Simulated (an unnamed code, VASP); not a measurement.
SnSeO in VASP and in the unnamed code

Contents of INCAR:

```
PREC = Accurate ; ENCUT = 520
EDIFF = 1E-6 ; ISMEAR = -1
SIGMA = 0.02 ; LREAL = F
LASPH = T ; NELM = 120
ALGO = Normal ; ISIF = 2
LWAVE = F ; LCHARG = F
LDIPOL = T ; IDIPOL = 3
DIPOL = 0.5 0.5 0.303 ; GGA = PS
NBANDS = 20 ; GGA_COMPAT = F
NELMDL = -8
```

The input KPOINTS:

```
regular mesh
0
Gamma
  6 6 1
```

File POSCAR:

```
SnSeO
1.0
    3.4132070511      0.0000000000      0.0000000000
   -1.7066035255      2.9559240146      0.0000000000
    0.0000000000      0.0000000000     29.7091691608
Sn O Se
1 1 1
Direct
    0.3333333333      0.6666666667      0.3123265743
    0.6666666667      0.3333333333      0.3466445678
    0.6666666667      0.3333333333      0.2498391937
```

Input for the unnamed code:

```yaml
crystal:
  lattice:
    - [3.4132070511, 0.0, 0.0]
    - [-1.7066035255, 2.9559240146, 0.0]
    - [0.0, 0.0, 29.7091691608]
  atoms:
    - { symbol: Sn, position: [0.3333333333, 0.6666666667, 0.3123265743] }
    - { symbol: O, position: [0.6666666667, 0.3333333333, 0.3466445678] }
    - { symbol: Se, position: [0.6666666667, 0.3333333333, 0.2498391937] }
  periodic: [true, true, false]
kpoints:
  mp_grid: { grid: [6, 6, 1] }
hamiltonian:
  xc: pbesol
scf:
  occupations: { method: fermi_dirac, width: 0.02 }
  n_extra_bands: 4
output:
  forces: true
  stress: true
  eigenvalues: true
```

Alike in both runs: task single point; functional PBEsol; k mesh 6 × 6 × 1; occupations fermi-dirac, width 0.02 eV; no spin polarisation.

|  | VASP | unnamed code |
| --- | --- | --- |
| version | VASP 6.6.1 | unnamed code |
| potentials or method | VASP PAW PBE potentials, release 64 (Sn_d, O, Se) | plane waves |
| plane-wave cutoff (eV) | 520 | 420 |
| valence electrons in the cell | 26 | 36 |

```tsv
	VASP	unnamed code	unnamed code less VASP
rms of the force components (eV/Å)	0.146	0.132	-0.0136
```

VASP's potentials were made for PBE, not for PBEsol. Atom by atom the forces differ by 0.017 eV/Å (rms over components). VASP's potentials hold 26 valence electrons a cell and the unnamed code's 36, so a difference there can come from the potentials and not from the codes.

Cost of the runs:

|  | VASP | unnamed code |
| --- | --- | --- |
| wall time | not given | 2 s |
| run on | 1 core | 4 threads |
| processor | Intel Xeon 6975P-C (Granite Rapids) | Arm Neoverse V2 |
| launch command | `mpirun -np 1 vasp_std > vasp.out` | `dft run input.yaml --threads 4 --pin off --max-ram 4608MiB --backend cpu --events-out ev --progress --plain --runs-dir out` |

Each run was timed once on a host shared with other jobs, which can slow it. A run may also have computed things that aren't shown. The unnamed code was a development build. These times show the scale of the cost.
